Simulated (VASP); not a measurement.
Here is a VASP 6.6.1 calculation.

Contents of INCAR:

```
SYSTEM = Fe
PREC = Accurate
ENCUT = 520
EDIFF = 1E-6
ISMEAR = -1
SIGMA = 0.05
LREAL = .FALSE.
LASPH = .TRUE.
NELM = 150
ALGO = Normal
ISIF = 2
LWAVE = .FALSE.
LCHARG = .FALSE.
ISPIN = 2
MAGMOM = 4 4
LORBIT = 11
LMAXMIX = 4
GGA = PE
NBANDS = 19
ISYM = 0
```

Contents of KPOINTS:

```
Automatic mesh
0
G
  12 10 6
  0 0 0
```

The input POSCAR:

```
Fe
1.0
    1.4430000000     -1.4430000000     -1.4430000000
   -2.8860000000      0.0000000000      0.0000000000
    0.0000000000      2.8860000000     -2.8860000000
Fe
2
Direct
    0.0000000000      0.0000000000      0.0000000000
    0.0000000000      0.5000000000      0.5000000000
```

Potentials or basis: VASP PAW PBE potentials, release 64 (Fe).

Launch:

```bash
$ cat potpaw_PBE.64/Fe/POTCAR > POTCAR
$ mpirun -np 1 vasp_std > vasp.out
```

Problem. Estimate the pressure.

Solution. -9.1 GPa.

Problem. Estimate the net moment.

Solution. 4.58 μB per cell.

Problem. What does it give for the site moments?

Solution. Fe +2.30 μB.

Stress tensor (GPa, compression positive):
```
-9.52 -0.02 -0.02
-0.02 -8.96  0.04
-0.02  0.04 -8.97
```

Caveat: the cell stands under tension.

Cost: the PBE single point behind this (2 atoms in its input) took 2.7 min (wall time) on one MPI rank of Intel Xeon Platinum 8559C (Emerald Rapids). The host was shared, so the time is rough.
